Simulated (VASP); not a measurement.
Crystal: HfN.

```xyz
2
Lattice="3.1905 0.0000 0.0000 1.5952 2.7630 0.0000 1.5952 0.9210 2.6050" Properties=species:S:1:pos:R:3 pbc="T T T"
Hf    0.0000    0.0000    0.0000
N     3.1905    1.8420    1.3025
```

```yaml
Program: VASP 6.6.1
Task: relaxation of cell and atoms
Functional: PBEsol
Potentials_or_basis: VASP PAW PBE potentials, release 64 (Hf_pv, N)
Cutoff: 600 eV
k_mesh: 11 × 11 × 11
Occupations: fermi-dirac, width 0.1 eV
Spin: no spin polarisation
```

At the start: pressure -4.1 GPa; volume 11.48 Å³/atom.

Task: Where does the relaxation end?

Result: Over 3 steps the energy falls by 2.1 meV/atom and the volume is 11.32 Å³/atom (-1.4 %); space group Fm-3m (No. 225, to 0.1 Å) before and after.

The path:
```csv
step,energy change (eV),largest force (eV/Å),pressure (GPa),volume (Å³)
1,0.0000,0.0000,-4.09,22.96
2,0.0125,0.0000,8.77,22.00
3,-0.0043,0.0000,-0.03,22.64
```

Final structure:
```
Hf N
1.0
     3.17522    0.00000    0.00000
     1.58761    2.74983    0.00000
     1.58761    0.91661    2.59256
Hf N
1 1
Direct
  0.00000 0.00000 0.00000
  0.50000 0.50000 0.50000
```

Caveat: the PAW data sets were made with another functional, which shifts forces and pressure a little; an odd number of electrons without spin polarisation forces a metal; a magnetic or distorted state may lie lower.

The PBEsol cell relaxation behind this (2 atoms in its input) took 56 s on one MPI rank of Intel Xeon 8481C. Launch command: `mpirun -np 1 vasp_std > vasp.out`. The host was shared with other jobs, which can slow a run.
